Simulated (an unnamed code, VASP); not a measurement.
## LiH: VASP beside the unnamed code

```
Li H
1.0
     1.40330    0.81020    9.52011
    -1.40330    0.81020    9.52011
     0.00000   -1.62039    9.52011
Li H
4 4
Direct
  0.00000 0.00000 0.00000
  0.50000 0.50000 0.50000
  0.91425 0.91425 0.91425
  0.08575 0.08575 0.08575
  0.79284 0.79284 0.79284
  0.20716 0.20716 0.20716
  0.62383 0.62383 0.62383
  0.37617 0.37617 0.37617
```

Alike in both runs: functional PBE; k mesh 12 × 12 × 12; occupations gaussian, width 0.02 eV; no spin polarisation.

The unnamed code relaxed the structure, and its values are those at the end. VASP's run is a single point on that final structure, the one shown.

|  | VASP | unnamed code |
| --- | --- | --- |
| version | VASP 6.6.1 | unnamed code |
| potentials or method | VASP PAW PBE potentials, release 64 (Li_sv, H) | scalar-relativistic, plane waves, PAW |
| plane-wave cutoff (eV) | 520 | 420 |
| valence electrons in the cell | 16 | 16 |

```csv
,VASP,unnamed code,unnamed code less VASP
gap on the k mesh at the Fermi level (eV),3.62,3.62,+0.003
least direct gap on the mesh (eV),3.70,3.71,+0.006
```

The functional is the same, so the differences come from potentials, cutoffs and numerics.

Noted on VASP's run: the cutoff is under 1.25 times that of the potentials, so the pressure is a little rough.

Cost of the runs:

- unnamed code: 34 s of wall time on 1 thread of an Arm Neoverse V1, started by `dft run input.yaml --threads 1 --pin off --max-ram 2560MiB --backend cpu --events-out ev --progress --plain --runs-dir out`.

Each time is that of a single run on a host shared with other jobs, which can slow it. The unnamed code's time covers its whole relaxation, of 3 steps. The unnamed code was a development build.
